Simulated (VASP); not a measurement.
A run of VASP 6.6.1:

Contents of INCAR:

```
SYSTEM = MgSe
PREC = Accurate
ENCUT = 600
EDIFF = 1E-6
ISMEAR = 0
SIGMA = 0.02
LREAL = .False.
LASPH = .True.
NELM = 120
ALGO = Normal
ISIF = 2
LWAVE = .False.
LCHARG = .True.
LELF = .True.
LVHAR = .True.
NBANDS = 11
GGA_COMPAT = .False.
```

The input KPOINTS:

```
Automatic mesh
0
Gamma
  8 8 8
  0 0 0
```

POSCAR

```
MgSe
1.0
    0.0000000000      2.6958606122      2.6958606122
    2.6958606122      0.0000000000      2.6958606122
    2.6958606122      2.6958606122      0.0000000000
Mg Se
1 1
Direct
    0.0000000000      0.0000000000      0.0000000000
    0.5000000000      0.5000000000      0.5000000000
```

Potentials or basis: VASP PAW LDA potentials, release 64 (Mg, Se).

Command:

```bash
$ cat potpaw_LDA.64/Mg/POTCAR potpaw_LDA.64/Se/POTCAR > POTCAR
$ mpirun -np 1 vasp_std > vasp.out
```

Hardware: 1 thread of Intel(R) Xeon(R) Platinum 8259CL CPU @ 2.50GHz (Skylake/Cascade Lake), with other jobs on the host.

Task: How long does it take, and how much memory?

Result: It took 22 s on 1 thread of Intel(R) Xeon(R) Platinum 8259CL CPU @ 2.50GHz (Skylake/Cascade Lake) (shared host), peak memory 0.15 GiB. Counts: scf iterations 12, k points 29.
